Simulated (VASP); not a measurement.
Set up this calculation in VASP 6.6.1, as the native input.

| Item | Value |
| --- | --- |
| Task | single point |
| Functional | r2SCAN |
| Potentials or basis | VASP PAW PBE potentials, release 64 (Si, O) |
| Cutoff | 520 eV |
| k mesh | 8 × 8 × 8 |
| Occupations | gaussian, width 0.02 eV |
| Spin | no spin polarisation |
| Dipole correction | no |
| Further INCAR settings | ALGO = Normal; EDIFF = 1e-06; NBANDS = 25 |

SiO2:

```
CELL_PARAMETERS angstrom
-2.00363 2.00363 3.82767
2.00363 -2.00363 3.82767
2.00363 2.00363 -3.82767
ATOMIC_POSITIONS crystal
Si 0.00000 0.00000 0.00000
Si 0.75000 0.25000 0.50000
O 0.37500 0.32821 0.45321
O 0.07821 0.62500 0.95321
O 0.67179 0.12500 0.04679
O 0.87500 0.92179 0.54679
```

One way to write it, as run:

POSCAR

```
SiO2
1.0
   -2.0036312056      2.0036312056      3.8276724112
    2.0036312056     -2.0036312056      3.8276724112
    2.0036312056      2.0036312056     -3.8276724112
Si O
2 4
Direct
    0.0000000000      0.0000000000      0.0000000000
    0.7500000000      0.2500000000      0.5000000000
    0.3750000000      0.3282102921      0.4532102921
    1.0782102921      0.6250000000      0.9532102921
    0.6717897079      0.1250000000      0.0467897079
    0.8750000000     -0.0782102921      0.5467897079
```

INCAR.step1

```
  PREC = Accurate
  ENCUT = 520
  ISMEAR = 0
  SIGMA = 0.02
  LREAL = False
  LASPH = True
  NELM = 60
  NBANDS = 25
  GGA = PE
  ALGO = Normal
  EDIFF = 1E-4
  LWAVE = True
  LCHARG = False
```

INCAR.step2

```
  PREC = Accurate
  ENCUT = 520
  EDIFF = 1E-6
  ISMEAR = 0
  SIGMA = 0.02
  LREAL = False
  LASPH = True
  NELM = 60
  ALGO = Normal
  ISIF = 2
  LWAVE = False
  LCHARG = True
  METAGGA = R2SCAN
  LMIXTAU = True
  LELF = True
  LVHAR = True
  NBANDS = 25
  ISTART = 1
```

KPOINTS

```
regular mesh
0
Gamma
  8 8 8
```

Potentials or basis: VASP PAW PBE potentials, release 64 (Si, O).

Launch:

```sh
$ cat potpaw_PBE.64/Si/POTCAR potpaw_PBE.64/O/POTCAR > POTCAR
$ cp INCAR.step1 INCAR
$ mpirun -np 1 vasp_std > vasp.out
$ cp INCAR.step2 INCAR
$ mpirun -np 1 vasp_std > vasp.out
```

Results of the run:

```json
{"Pressure": "15.6 GPa", "Largest force": "0.030 eV/Å", "Band gap on the k mesh": "7.35 eV (least direct gap 7.75 eV)"}
```

Caveat: the cell stands under pressure; the PAW data sets were made with another functional, which shifts forces and pressure a little.

Run time: 3.1 min on 1 thread of Intel(R) Xeon(R) Platinum 8488C (Sapphire Rapids) (shared host), peak memory 0.24 GiB.
